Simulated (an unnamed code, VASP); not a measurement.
# TiTe2: VASP beside the unnamed code

Contents of POSCAR:

```
TiTe2
1.0
    0.0000000000      3.4401227399      3.4401227399
    3.4401227399      0.0000000000      3.4401227399
    3.4401227399      3.4401227399      0.0000000000
Ti Te
1 2
Direct
    0.0000000000      0.0000000000      0.0000000000
    0.2500000000      0.2500000000      0.2500000000
    0.7500000000      0.7500000000      0.7500000000
```

INCAR.step1

```
SYSTEM = TiTe2
  PREC = Accurate
  ENCUT = 400
  EDIFF = 1E-5
  ISMEAR = -1
  SIGMA = 0.02
  LREAL = .False.
  LASPH = .True.
  NELM = 120
  ALGO = Normal
  ISIF = 2
  LWAVE = .True.
  LCHARG = .False.
  NBANDS = 19
  GGA = PE
  GGA_COMPAT = .False.
```

INCAR.step2

```
SYSTEM = TiTe2
  PREC = Accurate
  ENCUT = 400
  EDIFF = 1E-6
  ISMEAR = -1
  SIGMA = 0.02
  LREAL = .False.
  LASPH = .True.
  NELM = 120
  ALGO = Normal
  ISIF = 2
  LWAVE = .False.
  LCHARG = .False.
  GGA = PE
  LHFCALC = .True.
  HFSCREEN = 0.2079
  PRECFOCK = Normal
  NBANDS = 19
  ISTART = 1
  GGA_COMPAT = .False.
```

The input KPOINTS:

```
regular mesh
0
Gamma
  4 4 4
  0 0 0
```

Input for the unnamed code:

```yaml
crystal:
  lattice:
    - [0.0, 3.4401227399, 3.4401227399]
    - [3.4401227399, 0.0, 3.4401227399]
    - [3.4401227399, 3.4401227399, 0.0]
  atoms:
    - { symbol: Ti, position: [0.0, 0.0, 0.0] }
    - { symbol: Te, position: [0.25, 0.25, 0.25] }
    - { symbol: Te, position: [0.75, 0.75, 0.75] }
kpoints:
  mp_grid: { grid: [4, 4, 4] }
hamiltonian:
  xc: hse06
scf:
  occupations: { method: fermi_dirac, width: 0.02 }
  n_extra_bands: 4
output:
  forces: true
  stress: true
  eigenvalues: true
```

Alike in both runs: task single point; functional HSE06; k mesh 4 × 4 × 4; occupations fermi-dirac, width 0.02 eV; no spin polarisation.

```csv
,VASP,unnamed code
version,VASP 6.6.1,unnamed code
potentials or method,"VASP PAW PBE potentials, release 64 (Ti_sv, Te)","plane waves, PAW"
plane-wave cutoff (eV),400,420
valence electrons in the cell,24,44
```

|  | VASP | unnamed code | unnamed code less VASP |
| --- | --- | --- | --- |
| pressure (GPa) | -1.4 | -0.9 | +0.47 |

The functional is the same, so the differences come from potentials, cutoffs and numerics. VASP's potentials hold 24 valence electrons a cell and the unnamed code's 44, so a difference there can come from the potentials and not from the codes. The unnamed code's warnings: filled band counts differ across k points, stress exchange threshold loose, stress scf threshold loose.

The k mesh is coarse, so the values compare programs but aren't converged. Spin-orbit coupling is off throughout.

Run times:

|  | VASP | unnamed code |
| --- | --- | --- |
| wall time | not given | 33 s |
| run on | 1 core | 4 threads |
| processor | Intel Xeon (Emerald Rapids) | not recorded |
| launch command | `mpirun -np 1 vasp_std > vasp.out` | `dft run input.yaml --threads 4 --pin off --max-ram 3686MiB --backend cpu --events-out ev --progress --plain --runs-dir out` |

Each time is that of a single run on a host shared with other jobs, which can slow it. A time includes anything else that the run computed. The unnamed code was a development build.
